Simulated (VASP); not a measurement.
# C11O in VASP: notebook

C11O is run at these levels: PBE+D3(BJ); tasks: single point.

All numbers are computed with VASP 6.6.1; they aren't measurements. Logs are shortened: lines on timing, memory, paths and dates and some standing lists are left out, and cuts for length are marked.

## (1) The cell of the first run

The cell holds a slab with vacuum, 12 atoms: a = 3.647 Å, b = 4.269 Å, c = 23.181 Å, α = 90.00°, β = 90.00°, γ = 112.97°.

## (2) Single point, PBE+D3(BJ)

Contents of INCAR:

```
SYSTEM = C11O
ALGO = Normal
DIPOL = 0.5 0.5 0.322
EDIFF = 1E-6
ENCUT = 520
GGA = PE
IDIPOL = 3
ISIF = 2
ISMEAR = 0
IVDW = 12
LASPH = .TRUE.
LCHARG = .FALSE.
LDIPOL = .TRUE.
LREAL = .FALSE.
LWAVE = .FALSE.
NBANDS = 37
NELM = 80
PREC = Accurate
SIGMA = 0.05
```

Contents of KPOINTS:

```
k-points
0
G
  8 7 1
  0 0 0
```

Contents of POSCAR:

```
C11O
1.0
    3.6473242347      0.0000000000      0.0000000000
   -1.6658829406      3.9310150970      0.0000000000
    0.0000000000      0.0000000000     23.1809581692
C O
11 1
Direct
    0.5001799340      0.3333933113      0.1725554212
    0.4998200660      0.6666066887      0.1725554212
    0.5001799340      0.8333933113      0.2257231425
    0.4998200660      0.1666066887      0.2257231425
    0.5000212331      0.3353169669      0.2788716798
    0.4999787669      0.6646830331      0.2788716798
    0.5001286273      0.8366480408      0.3322552327
    0.4998713727      0.1633519592      0.3322552327
    0.4997623703      0.3544335274      0.3809574266
    0.5002376297      0.6455664726      0.3809574266
    0.9997623703      0.6044335274      0.5686114471
    0.9997623703      0.6044335274      0.5190017635
```

Potentials or basis: VASP PAW PBE potentials, release 64 (C, O).

Started as:

```console
> cat potpaw_PBE.64/C/POTCAR potpaw_PBE.64/O/POTCAR > POTCAR
> mpirun -np 1 vasp_std > vasp.out
```

OUTCAR:

```text
SYSTEM = C11O
   EDIFF = 1E-6
   ENCUT = 520
   GGA = PE
   ISIF = 2
   ISMEAR = 0
   IVDW = 12
   LASPH = .TRUE.
   LREAL = .FALSE.
   NELM = 80
   PREC = Accurate
 IVDW          = 12

 ion  position               nearest neighbor table
   1  0.500  0.333  0.173-   4 1.42   2 1.42
   2  0.500  0.667  0.173-   3 1.42   1 1.42
   3  0.500  0.833  0.226-   2 1.42   4 1.42   6 1.43
   4  0.500  0.167  0.226-   1 1.42   3 1.42   5 1.43
   5  0.500  0.335  0.279-   6 1.41   4 1.43   8 1.44
   6  0.500  0.665  0.279-   5 1.41   3 1.43   7 1.44
   7  0.500  0.837  0.332-  10 1.39   8 1.40   6 1.44
   8  0.500  0.163  0.332-   9 1.39   7 1.40   5 1.44
   9  0.500  0.354  0.381-  10 1.24   8 1.39
  10  0.500  0.646  0.381-   9 1.24   7 1.39
  11  1.000  0.604  0.569-  12 1.15
  12  1.000  0.604  0.519-  11 1.15

  LATTYP: Found a simple monoclinic cell.
 ALAT       =     3.6473242347
 B/A-ratio  =     6.3556066523
 C/A-ratio  =     1.1705653965
 COS(beta)  =    -0.3901884655

  Lattice vectors:

 A1 = (   3.6473242347,   0.0000000000,   0.0000000000)
 A2 = (   0.0000000000,   0.0000000000, -23.1809581692)
 A3 = (  -1.6658829406,   3.9310150970,   0.0000000000)

Analysis of symmetry for initial positions (statically):
=====================================================================
 Subroutine PRICEL returns:
 Original cell was already a primitive cell.

 Routine SETGRP: Setting up the symmetry group for a
 simple monoclinic supercell.

 Subroutine GETGRP returns: Found  1 space group operations
 (whereof  1 operations were pure point group operations)
 out of a pool of  4 trial point group operations.

The static configuration has the point symmetry C_1 .

Analysis of symmetry for dynamics (positions and initial velocities):
=====================================================================
 Subroutine PRICEL returns:
 Original cell was already a primitive cell.

 Routine SETGRP: Setting up the symmetry group for a
 simple monoclinic supercell.

 Subroutine GETGRP returns: Found  1 space group operations
 (whereof  1 operations were pure point group operations)
 out of a pool of  4 trial point group operations.

The dynamic configuration has the point symmetry C_1 .

 Subroutine INISYM returns: Found  1 space group operations
 (whereof  1 operations are pure point group operations),
 and found     1 'primitive' translations

[... 132 lines left out ...]
   IMIX   =      4    mixing-type and parameters
     AMIX     =   0.40;   BMIX     =  1.00
     AMIX_MAG =   1.60;   BMIX_MAG =  1.00
  volume/ion in A,a.u.               =      27.70       186.91
  Fermi-wavevector in a.u.,A,eV,Ry     =   0.870686  1.645357 10.314486  0.758093
  Thomas-Fermi vector in A             =   1.989686
   LORBIT       =      0    0 simple, 1 ext, 2 COOP (PROOUT), +10 PAW based schemes
   GGA     = PE    functional components
   LHFCALC =     F    Hartree Fock is set to
   AEXX    =    0.0000 exact exchange contribution
   IVDW    =    12    specifies the selected vdW correction
   LEPSILON=     F    determine dielectric tensor
   LRPA    =     F    only Hartree local field effects (RPA)
 non-spin polarized calculation
 Gauss-broadening in eV      SIGMA  =   0.05
  energy-cutoff  :      520.00
  volume of cell :      332.36
 maximum number of plane-waves:      8992
   NGX = 13   NGY = 15   NGZ = 87

 dipolmoment           0.000000      0.000000      0.012257 electrons x Angstroem

 number of electron      50.0000002 magnetization

 dipolmoment           0.000000      0.000000     -0.052773 electrons x Angstroem

 Free energy of the ion-electron system (eV)
  ---------------------------------------------------
  ext. energy  EPLUGINS =         0.00000000
  ---------------------------------------------------
  free energy    TOTEN  =       -97.29740167 eV

  energy without entropy =      -97.29424947  energy(sigma->0) =      -97.29582557

 E-fermi :  -2.8600     XC(G=0):  -4.4390

 val. band max:       -2.8623358770   @ k =  -0.1250   0.4286   0.0000
 cond. band min:      -2.7974302025   @ k =  -0.2500   0.4286   0.0000
 fundamental gap:      0.0649056745
 Fermi energy:        -2.8600142285

 k-point     1 :       0.0000    0.0000    0.0000
  band No.  band energies     occupation
      1     -26.7373      2.00000
      2     -21.5761      2.00000
      3     -19.7290      2.00000
      4     -17.0189      2.00000
      5     -16.1571      2.00000
      6     -15.5541      2.00000
[... 949 lines left out ...]
     36       5.2555      0.00000
     37       5.4740      0.00000

 [... further k-points ...]

------------------------ aborting loop because EDIFF is reached ----------------------------------------

 vacuum level on the upper side and lower side of the slab       (xc-potential included)        -0.332         0.319

 Edisp (eV)   -1.27415

 E8    (eV) :    -0.3728

  FORCE on cell =-STRESS in cart. coord.  units (eV):
  Direction    XX          YY          ZZ          XY          YZ          ZX
  --------------------------------------------------------------------------------------
  -------------------------------------------------------------------------------------
  Total       0.07961    -1.51160    -3.53820     0.59977     0.01163     0.01564
  in kB       0.38376    -7.28681   -17.05621     2.89123     0.05607     0.07540
  external pressure =       -7.99 kB  Pullay stress =        0.00 kB

 VOLUME and BASIS-vectors are now :
 -----------------------------------------------------------------------------
  energy-cutoff  :      520.00
  volume of cell :      332.36
      direct lattice vectors                 reciprocal lattice vectors
     3.647324235  0.000000000  0.000000000     0.274173596  0.116189102  0.000000000
    -1.665882941  3.931015097  0.000000000     0.000000000  0.254387219  0.000000000
     0.000000000  0.000000000 23.180958169     0.000000000  0.000000000  0.043138855

 POSITION                                       TOTAL-FORCE (eV/Angst)
 -----------------------------------------------------------------------------------
      1.26892      1.31057      4.00000        -2.625985      6.143708      1.136025
      0.71252      2.62044      4.00000         2.625960     -6.143822      1.136198
      0.43598      3.27608      5.23248        -0.159481      0.382390     -1.175752
      1.54546      0.65493      5.23248         0.159644     -0.381698     -1.175712
      1.26514      1.31814      6.46451         0.007200     -0.006822     -0.000349
      0.71630      2.61288      6.46451        -0.006056      0.005568      0.000197
      0.43037      3.28888      7.70199        -0.010140      0.013451      0.015047
      1.55107      0.64214      7.70199         0.007384     -0.010853      0.010584
      1.23235      1.39328      8.83096         0.024088     -0.075902      0.038515
      0.74909      2.53773      8.83096        -0.027372      0.069731      0.027257
      2.63954      2.37604     13.18096        -0.000774     -0.000903     -0.725667
      2.63954      2.37604     12.03096         0.005533      0.005153      0.713658
 -----------------------------------------------------------------------------------
    total drift:                               -0.000293     -0.000189      0.001491

  FREE ENERGIE OF THE ION-ELECTRON SYSTEM (eV)
  ---------------------------------------------------
  free  energy   TOTEN  =       -98.5715519989 eV

  energy  without entropy=      -98.5683998056  energy(sigma->0) =      -98.56997590

 vacuum level on the upper side and lower side of the slab         3.005         3.672
```

OSZICAR:

```text
N       E                     dE             d eps       ncg     rms          rms(c)
DAV:   1     0.372334484447E+03    0.37233E+03   -0.20892E+04  2162   0.109E+03
DAV:   2    -0.513315196312E+02   -0.42367E+03   -0.40775E+03  3113   0.257E+02
DAV:   3    -0.103143743198E+03   -0.51812E+02   -0.51118E+02  2632   0.951E+01
[... 14 lines left out ...]
DAV:  18    -0.972973324152E+02   -0.38407E-04   -0.60770E-06  2052   0.104E-02    0.364E-03
DAV:  19    -0.972973693025E+02   -0.36887E-04   -0.28715E-06  2029   0.685E-03    0.189E-03
DAV:  20    -0.972973886949E+02   -0.19392E-04   -0.90127E-07  2067   0.407E-03    0.111E-03
DAV:  21    -0.972974005058E+02   -0.11811E-04   -0.72604E-07  2045   0.312E-03    0.487E-04
DAV:  22    -0.972974017920E+02   -0.12862E-05   -0.10599E-07  1832   0.126E-03    0.292E-04
DAV:  23    -0.972974016657E+02    0.12626E-06   -0.66462E-08  1651   0.798E-04
   1 F= -.98571552E+02 E0= -.98569976E+02  d E =-.315219E-02
```

stdout:

```text
POSCAR found type information on POSCAR C O
 POSCAR found :  2 types and      12 ions
 scaLAPACK will be used
 LDA part: xc-table for (Slater+PW92), standard interpolation
 POSCAR, INCAR and KPOINTS ok, starting setup
 FFT: planning ... GRIDC
 FFT: planning ... GRID_SOFT
 FFT: planning ... GRID
 WAVECAR not read
 entering main loop
```

Run time: 13 min. Hardware: 1 thread of Oxide Virtual Turin-like, shared host; peak memory 0.5 GiB.

Results:

* Free energy: -98.5716 eV
* Largest force: 6.777 eV/Å
* Band gap on the k mesh: zero (bands 25 and 26 overlap by 0.74 eV)
* Dispersion energy per atom: -0.106 eV

Forces on the atoms (eV/Å):
```
C   -2.626  6.144  1.136
C    2.626 -6.144  1.136
C   -0.159  0.382 -1.176
C    0.160 -0.382 -1.176
C    0.007 -0.007  0.000
C   -0.006  0.006  0.000
C   -0.010  0.013  0.015
C    0.007 -0.011  0.011
C    0.024 -0.076  0.039
C   -0.027  0.070  0.027
C   -0.001 -0.001 -0.726
O    0.006  0.005  0.714
```

## (3) Single point, PBE+D3(BJ)

Contents of INCAR:

```
PREC = Accurate ; ENCUT = 520
EDIFF = 1E-6 ; ISMEAR = 0
SIGMA = 0.05 ; LREAL = False
LASPH = True ; NELM = 100
ALGO = Normal ; ISIF = 2
LWAVE = False ; LCHARG = False
LDIPOL = True ; IDIPOL = 3
DIPOL = 0.5 0.5 0.322 ; GGA = PE
IVDW = 12 ; NBANDS = 37
```

Contents of KPOINTS:

```
Automatic mesh
0
Gamma
  8 7 1
```

POSCAR, as its differences from that of step 2:

```diff
@@ -18,3 +18,3 @@
     0.5002376297      0.6455664726      0.3809574266
-    0.9997623703      0.6044335274      0.5686114471
-    0.9997623703      0.6044335274      0.5190017635
+    1.2497623703      0.3544335274      0.5686114471
+    1.2497623703      0.3544335274      0.5190017635
```

Potentials or basis: VASP PAW PBE potentials, release 64 (C, O).

Started as:

```console
> cat potpaw_PBE.64/C/POTCAR potpaw_PBE.64/O/POTCAR > POTCAR
> mpirun -np 1 vasp_std > vasp.out
```

It took 14 min on 1 thread of Oxide Virtual Turin-like, shared host; peak memory 0.51 GiB.

The run converged. Its results:

```
Free energy                : -98.5576 eV
Largest force              : 6.777 eV/Å
Band gap on the k mesh     : zero (bands 25 and 26 overlap by 0.74 eV)
Dispersion energy per atom : -0.106 eV
```

Forces on the atoms (eV/Å):
```
C   -2.626  6.144  1.136
C    2.626 -6.143  1.136
C   -0.160  0.381 -1.176
C    0.160 -0.382 -1.176
C    0.005 -0.006 -0.001
C   -0.008  0.008 -0.002
C   -0.001  0.008  0.005
C    0.008 -0.014  0.013
C    0.040 -0.062  0.000
C   -0.024  0.082  0.026
C    0.003  0.003 -0.718
O   -0.023 -0.018  0.757
```

Levels at points of the mesh, in eV from the Fermi level:
```csv
k point,band 22,band 23,band 24,band 25,band 26,band 27,band 28,band 29
"(0.00, 0.00, 0.00)",-1.46,-1.38,-1.32,0.63,0.69,1.27,1.75,2.25
"(0.50, 0.00, 0.00)",-1.73,-1.07,-0.75,0.08,1.13,1.30,1.94,2.09
```

(Continued in part 2 of 2.)

The gap in the log of VASP goes by the Fermi energy; the results here count the filled bands.